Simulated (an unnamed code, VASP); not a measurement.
# Two plane-wave programs on AgAs

```
CELL_PARAMETERS angstrom
3.86786 0.00000 0.00000
-1.93393 3.34966 0.00000
0.00000 0.00000 6.19424
ATOMIC_POSITIONS crystal
Ag 0.33333 0.66667 0.00000
Ag 0.66667 0.33333 0.50000
As 0.33333 0.66667 0.38210
As 0.66667 0.33333 0.88210
```

Alike in both runs: task relaxation of cell and atoms; functional PBE; k mesh 6 × 6 × 4; occupations gaussian, width 0.1 eV; no spin polarisation.

|  | VASP | unnamed code |
| --- | --- | --- |
| version | VASP 6.6.1 | unnamed code |
| potentials or method | VASP PAW PBE potentials, release 64 (Ag, As), cutoff 600 eV | scalar-relativistic, plane waves, PAW |
| valence electrons in the cell | 32 | 68 |

The unnamed code gave:

| Quantity | Value |
| --- | --- |
| gap on the k mesh at the Fermi level, each at its own relaxed structure (eV) | none |
| relaxed volume (Å³/atom) | 24.00 |
| relaxed length of the cell vector where the two differ most in proportion (Å) | 5.356 |

Problem. Estimate VASP's values.

Solution. gap on the k mesh at the Fermi level, each at its own relaxed structure (eV): none; relaxed volume (Å³/atom): 23.97; relaxed length of the cell vector where the two differ most in proportion (Å): 5.367.

A gap of «none» marks a metal or a gap that the smearing closes. VASP's potentials hold 32 valence electrons a cell and the unnamed code's 68, so a difference there can come from the potentials and not from the codes.

Noted on VASP's run: the volume moved by over 15 %.

Cost of the runs:

|  | VASP | unnamed code |
| --- | --- | --- |
| wall time | not given | 46 s |
| run on | 1 core | 1 thread |
| processor | Intel Xeon Platinum 8488C (Sapphire Rapids) | Intel Xeon 6975P-C (Granite Rapids) |
| launch command | `mpirun -np 1 vasp_std > vasp.out` | `dft run input.yaml --threads 1 --pin off --max-ram 2560MiB --backend cpu --events-out ev --progress --plain --runs-dir out` |

Each run was timed once on a shared host, so it is rough. The unnamed code's time covers its whole relaxation, of 14 steps. The unnamed code was a development build. These times show the scale of the cost.
